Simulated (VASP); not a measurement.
# Bi2Te3 in VASP: a series of runs, part 2 of 2

VASP 6.6.1.

## Step 3: Band structure, PBE+D3(BJ), spin-orbit coupling, no magnetisation

Contents of INCAR:

```
  ALGO = Normal
  DIPOL = 0.5 0.5 0.500
  EDIFF = 1E-6
  ENCUT = 520
  GGA = PE
  GGA_COMPAT = False
  IDIPOL = 3
  ISIF = 2
  ISMEAR = 0
  IVDW = 12
  KPAR = 4
  LASPH = True
  LCHARG = False
  LDIPOL = True
  LORBIT = 11
  LREAL = False
  LSORBIT = True
  LVACPOTAV = True
  LVHAR = True
  LWAVE = False
  MAGMOM = 0 0 0 0 0 0 0 0 0 0 0 0 0 0 0 0 0 0 0 0 0 0 0 0 0 0 0 0 0 0
  NBANDS = 118
  NELM = 80
  PREC = Accurate
  SIGMA = 0.03
```

Contents of KPOINTS:

```
k-points
0
Gamma
  9 9 1
```

Contents of POSCAR:

```
Bi2Te3                                  
1.0
    4.3677949775     -0.0000000000      0.0000000000
   -2.1838974887      3.7826214081      0.0000000000
    0.0000000000      0.0000000000     35.7187570000
  Te              Bi            
     6     4
Direct
     0.0000000000000000    1.0000000000000000    0.2521370741187967
     0.6666666699999979    0.3333333300000021    0.3577323383491378
     0.3333333300000021    0.6666666699999979    0.4634738361860140
     0.6666666699999979    0.3333333300000021    0.5365261638139860
     0.3333333300000021    0.6666666699999979    0.6422676616508622
     0.0000000000000000    0.0000000000000000    0.7478629258812034
     0.3333333300000021    0.6666666699999979    0.3006060447171084
     0.0000000000000000    0.0000000000000000    0.4146335135419938
     0.0000000000000000    0.0000000000000000    0.5853664864580063
     0.6666666699999979    0.3333333300000021    0.6993939552828915
```

Contents of KPOINTS_OPT:

```
explicit points
67
Reciprocal
 0.0000000000  0.0000000000  0.0000000000 1
 0.0357142900  0.0000000000  0.0000000000 1
 0.0714285700  0.0000000000  0.0000000000 1
 0.1071428600  0.0000000000  0.0000000000 1
 0.1428571400  0.0000000000  0.0000000000 1
 0.1785714300  0.0000000000  0.0000000000 1
 0.2142857100  0.0000000000  0.0000000000 1
 0.2500000000  0.0000000000  0.0000000000 1
 0.2857142900  0.0000000000  0.0000000000 1
 0.3214285700  0.0000000000  0.0000000000 1
 0.3571428600  0.0000000000  0.0000000000 1
 0.3928571400  0.0000000000  0.0000000000 1
 0.4285714300  0.0000000000  0.0000000000 1
 0.4642857100  0.0000000000  0.0000000000 1
 0.5000000000  0.0000000000  0.0000000000 1
 0.4791666700  0.0416666700  0.0000000000 1
 0.4583333300  0.0833333300  0.0000000000 1
 0.4375000000  0.1250000000  0.0000000000 1
 0.4166666700  0.1666666700  0.0000000000 1
 0.3958333300  0.2083333300  0.0000000000 1
 0.3750000000  0.2500000000  0.0000000000 1
 0.3541666700  0.2916666700  0.0000000000 1
 0.3333333300  0.3333333300  0.0000000000 1
 0.3137254900  0.3137254900  0.0000000000 1
 0.2941176500  0.2941176500  0.0000000000 1
 0.2745098000  0.2745098000  0.0000000000 1
 0.2549019600  0.2549019600  0.0000000000 1
 0.2352941200  0.2352941200  0.0000000000 1
 0.2156862700  0.2156862700  0.0000000000 1
 0.1960784300  0.1960784300  0.0000000000 1
 0.1764705900  0.1764705900  0.0000000000 1
 0.1568627500  0.1568627500  0.0000000000 1
 0.1372549000  0.1372549000  0.0000000000 1
 0.1176470600  0.1176470600  0.0000000000 1
 0.0980392200  0.0980392200  0.0000000000 1
 0.0784313700  0.0784313700  0.0000000000 1
 0.0588235300  0.0588235300  0.0000000000 1
 0.0392156900  0.0392156900  0.0000000000 1
 0.0196078400  0.0196078400  0.0000000000 1
 0.0000000000  0.0000000000  0.0000000000 1
 0.0000000000  0.0000000000  0.0000000000 1
 0.0083766400 -0.0041883200  0.0000000000 1
-0.0083766400  0.0041883200  0.0000000000 1
 0.0244318800 -0.0122159400  0.0000000000 1
-0.0244318800  0.0122159400  0.0000000000 1
-0.0000000000  0.0072543900  0.0000000000 1
 0.0000000000 -0.0072543900  0.0000000000 1
-0.0000000000  0.0211586200  0.0000000000 1
 0.0000000000 -0.0211586200  0.0000000000 1
 0.5000000000  0.0000000000  0.0000000000 1
 0.5083766400 -0.0041883200  0.0000000000 1
 0.4916233600  0.0041883200  0.0000000000 1
 0.5244318800 -0.0122159400  0.0000000000 1
 0.4755681200  0.0122159400  0.0000000000 1
 0.5000000000  0.0072543900  0.0000000000 1
 0.5000000000 -0.0072543900  0.0000000000 1
 0.5000000000  0.0211586200  0.0000000000 1
 0.5000000000 -0.0211586200  0.0000000000 1
 0.3333333300  0.3333333300  0.0000000000 1
 0.3417099700  0.3291450100  0.0000000000 1
 0.3249566900  0.3375216500  0.0000000000 1
 0.3577652100  0.3211173900  0.0000000000 1
 0.3089014500  0.3455492700  0.0000000000 1
 0.3333333300  0.3405877200  0.0000000000 1
 0.3333333300  0.3260789400  0.0000000000 1
 0.3333333300  0.3544919500  0.0000000000 1
 0.3333333300  0.3121747100  0.0000000000 1
```

Potentials or basis: VASP PAW PBE potentials, release 64 (Te, Bi_d).

Launch:

```console
$ cat potpaw_PBE.64/Te/POTCAR potpaw_PBE.64/Bi_d/POTCAR > POTCAR
$ mpirun -np 4 vasp_ncl > vasp.out
```

OUTCAR:

```text
EDIFF = 1E-6
   ENCUT = 520
   GGA = PE
   ISIF = 2
   ISMEAR = 0
   IVDW = 12
   LASPH = True
   LORBIT = 11
   LREAL = False
   LSORBIT = True
   NELM = 80
   PREC = Accurate
 IVDW          = 12

 ion  position               nearest neighbor table
   1  0.000  0.000  0.252-   7 3.06   7 3.06   7 3.06
   2  0.667  0.333  0.358-   8 3.24   8 3.24   8 3.24   7 3.24   7 3.24   7 3.24
   3  0.333  0.667  0.463-   8 3.07   8 3.07   8 3.07   4 3.63   4 3.63   4 3.63
   4  0.667  0.333  0.537-   9 3.07   9 3.07   9 3.07   3 3.63   3 3.63   3 3.63
   5  0.333  0.667  0.642-   9 3.24   9 3.24   9 3.24  10 3.24  10 3.24  10 3.24
   6  0.000  0.000  0.748-  10 3.06  10 3.06  10 3.06
   7  0.333  0.667  0.301-   1 3.06   1 3.06   1 3.06   2 3.24   2 3.24   2 3.24
   8  0.000  0.000  0.415-   3 3.07   3 3.07   3 3.07   2 3.24   2 3.24   2 3.24
   9  0.000  0.000  0.585-   4 3.07   4 3.07   4 3.07   5 3.24   5 3.24   5 3.24
  10  0.667  0.333  0.699-   6 3.06   6 3.06   6 3.06   5 3.24   5 3.24   5 3.24

  LATTYP: Found a hexagonal cell.
 ALAT       =     4.3677949775
 C/A-ratio  =     8.1777549505

  Lattice vectors:

 A1 = (   4.3677949775,   0.0000000000,   0.0000000000)
 A2 = (  -2.1838974887,   3.7826214081,   0.0000000000)
 A3 = (   0.0000000000,   0.0000000000,  35.7187570000)

Analysis of symmetry for initial positions (statically):
=====================================================================
 Subroutine PRICEL returns:
 Original cell was already a primitive cell.

 Routine SETGRP: Setting up the symmetry group for a
 hexagonal supercell.

 Subroutine GETGRP returns: Found 12 space group operations
 (whereof 12 operations were pure point group operations)
 out of a pool of 24 trial point group operations.

The static configuration has the point symmetry D_3d.

Analysis of symmetry for dynamics (positions and initial velocities):
=====================================================================
 Subroutine PRICEL returns:
 Original cell was already a primitive cell.

 Routine SETGRP: Setting up the symmetry group for a
[... 1574 lines left out ...]
     0.0000000     0.0000082     0.0000000     0.0000082     0.0000000
    -0.0000001     0.0000112     0.0000082     0.0000000    -0.0000001
     0.0000010    -0.0000001     0.0000000    -0.0000001     0.0000000
 l=   3
     0.0000000     0.0000000     0.0000000     0.0000000     0.0000000     0.0000000     0.0000000
     0.0000000     0.0000000     0.0000000     0.0000000     0.0000000     0.0000000     0.0000000
     0.0000000     0.0000000     0.0000000     0.0000000     0.0000000     0.0000000     0.0000000
     0.0000000     0.0000000     0.0000000     0.0000000     0.0000000     0.0000000     0.0000000
[... 169 lines left out ...]
 l=   2
     0.0000000    -0.0130761     0.0000000    -0.0130761    -0.0523982
    -0.0130761     0.0000000    -0.0391772    -0.0130238    -0.0130761
     0.0000000    -0.0391772     0.0000000    -0.0391772     0.0000000
    -0.0130761    -0.0130238    -0.0391772     0.0000000    -0.0130761
    -0.0523982    -0.0130761     0.0000000    -0.0130761     0.0000000
 l=   3
     0.0000000     0.0000000     0.0000000     0.0000000     0.0000000     0.0000000     0.0000000
     0.0000000     0.0000000     0.0000000     0.0000000     0.0000000     0.0000000     0.0000000
     0.0000000     0.0000000     0.0000000     0.0000000     0.0000000     0.0000000     0.0000000
     0.0000000     0.0000000     0.0000000     0.0000000     0.0000000     0.0000000     0.0000000
     0.0000000     0.0000000     0.0000000     0.0000000     0.0000000     0.0000000     0.0000000
     0.0000000     0.0000000     0.0000000     0.0000000     0.0000000     0.0000000     0.0000000
     0.0000000     0.0000000     0.0000000     0.0000000     0.0000000     0.0000000     0.0000000

 total charge

# of ion       s       p       d       tot
------------------------------------------
    1        1.397   1.933   0.018   3.348
    2        1.385   1.980   0.023   3.387
    3        1.408   1.909   0.026   3.343
    4        1.408   1.909   0.026   3.343
    5        1.385   1.980   0.023   3.387
    6        1.397   1.933   0.018   3.348
    7        1.596   1.143   9.950  12.689
    8        1.592   1.158   9.949  12.699
    9        1.592   1.158   9.949  12.699
   10        1.596   1.143   9.950  12.689
--------------------------------------------------
tot         14.756  16.246  39.930  70.932

 magnetization (x)

# of ion       s       p       d       tot
------------------------------------------
    1       -0.000   0.000  -0.000   0.000
    2        0.000   0.000  -0.000   0.000
    3       -0.000   0.000   0.000  -0.000
    4       -0.000  -0.000  -0.000  -0.000
    5        0.000   0.000  -0.000   0.000
    6       -0.000   0.000   0.000  -0.000
    7        0.000  -0.000   0.000  -0.000
    8       -0.000   0.000   0.000   0.000
    9       -0.000   0.000   0.000  -0.000
   10       -0.000  -0.000  -0.000  -0.000
--------------------------------------------------
tot         -0.000  -0.000  -0.000  -0.000

 magnetization (y)

# of ion       s       p       d       tot
------------------------------------------
    1       -0.000   0.000  -0.000   0.000
    2        0.000   0.000   0.000   0.000
    3        0.000  -0.000  -0.000  -0.000
    4        0.000  -0.000  -0.000  -0.000
    5        0.000   0.000   0.000   0.000
    6        0.000   0.000  -0.000   0.000
    7       -0.000  -0.000   0.000  -0.000
    8        0.000   0.000   0.000   0.000
    9        0.000   0.000   0.000   0.000
   10        0.000  -0.000   0.000  -0.000
--------------------------------------------------
tot          0.000  -0.000   0.000  -0.000

 magnetization (z)

# of ion       s       p       d       tot
------------------------------------------
    1        0.000   0.000   0.000   0.000
    2        0.000   0.000   0.000   0.000
    3        0.000   0.000   0.000   0.000
    4        0.000   0.000   0.000   0.000
    5        0.000   0.000   0.000   0.000
    6        0.000   0.000   0.000   0.000
    7        0.000   0.000   0.000   0.000
    8        0.000   0.000   0.000   0.000
    9        0.000   0.000   0.000   0.000
   10        0.000   0.000   0.000   0.000
--------------------------------------------------
tot          0.000   0.000   0.000   0.000
```

OSZICAR:

```text
N       E                     dE             d eps       ncg     rms          rms(c)
DAV:   1     0.916669903296E+03    0.91667E+03   -0.41328E+04  3376   0.140E+03
DAV:   2     0.591764806057E+02   -0.85749E+03   -0.83684E+03  3312   0.341E+02
DAV:   3    -0.352657936874E+02   -0.94442E+02   -0.92795E+02  3376   0.143E+02
DAV:   4    -0.400982194776E+02   -0.48324E+01   -0.47872E+01  3424   0.332E+01
DAV:   5    -0.403785832891E+02   -0.28036E+00   -0.28009E+00  3984   0.747E+00    0.114E+01
DAV:   6    -0.399912070072E+02    0.38738E+00   -0.64336E-01  3650   0.385E+00    0.784E+00
DAV:   7    -0.400111424282E+02   -0.19935E-01   -0.33160E-01  3728   0.242E+00    0.411E+00
DAV:   8    -0.400481195240E+02   -0.36977E-01   -0.13870E-01  3338   0.269E+00    0.128E+00
DAV:   9    -0.400174055146E+02    0.30714E-01   -0.40012E-02  3312   0.211E+00    0.721E-01
DAV:  10    -0.400068925726E+02    0.10513E-01   -0.13948E-02  3362   0.101E+00    0.471E-01
[... 66 further cycles ...]
DAV:   1     0.122697111619E+05   -0.21304E+05     1932
DAV:   2     0.643302545684E+04   -0.58367E+04     1966
DAV:   3     0.583818740170E+04   -0.59484E+03     1920
DAV:   4     0.580932533022E+04   -0.28862E+02     1888
DAV:   5     0.580739929224E+04   -0.19260E+01     2288
DAV:   6     0.580735734188E+04   -0.41950E-01     2456
DAV:   7     0.580735603780E+04   -0.13041E-02     2608
DAV:   8     0.580735600545E+04   -0.32354E-04     2416
DAV:   9     0.580735600364E+04   -0.18038E-05     1632
DAV:  10     0.580735600356E+04   -0.86305E-07     1176
```

stdout:

```text
POSCAR found type information on POSCAR TeBi
 POSCAR found :  2 types and      10 ions
 scaLAPACK will be used
 LDA part: xc-table for (Slater+PW92), standard interpolation
 POSCAR, INCAR and KPOINTS ok, starting setup
 FFT: planning ... GRIDC
 FFT: planning ... GRID_SOFT
 FFT: planning ... GRID
 WAVECAR not read
 entering main loop
 -----------------------------------------------------------------------------
|                                                                             |
|           W    W    AA    RRRRR   N    N  II  N    N   GGGG   !!!           |
|           W    W   A  A   R    R  NN   N  II  NN   N  G    G  !!!           |
|           W    W  A    A  R    R  N N  N  II  N N  N  G       !!!           |
|           W WW W  AAAAAA  RRRRR   N  N N  II  N  N N  G  GGG   !            |
|           WW  WW  A    A  R   R   N   NN  II  N   NN  G    G                |
|           W    W  A    A  R    R  N    N  II  N    N   GGGG   !!!           |
|                                                                             |
|     Did not find any points to average over, which means that no vacuum     |
|     field-free region was found. Please increase the size of  your cell     |
|     in the dimension of the dipole correction to obtain accurate            |
|     workfunction values.                                                    |
|                                                                             |
 -----------------------------------------------------------------------------

 Start KPOINTS_OPT (optional k-point list driver)
k-point batch [1-12\67]
k-point batch [13-24\67]
k-point batch [25-36\67]
k-point batch [37-48\67]
k-point batch [49-60\67]
k-point batch [61-67\67]
```

Run time: 48 min. Hardware: 4 MPI ranks of Intel Xeon 6975P-C (Granite Rapids), shared host; peak memory 2.8 GiB.

What came out:

```yaml
Free_energy: -44.0354 eV
Largest_force: 0.160 eV/Å
Valence_electrons_inside_the_program's_atomic_spheres: Te 3.35, 3.39, 3.34 (each value once); Bi 12.69, 12.70 (each value once)
Dispersion_energy_per_atom: -0.403 eV
```

Forces on the atoms (eV/Å):
```
Te   0.000  0.000 -0.099
Te   0.000  0.000  0.001
Te   0.000  0.000  0.160
Te   0.000  0.000 -0.160
Te   0.000  0.000 -0.001
Te   0.000  0.000  0.099
Bi   0.000  0.000  0.046
Bi   0.000  0.000 -0.046
Bi   0.000  0.000  0.046
Bi   0.000  0.000 -0.046
```
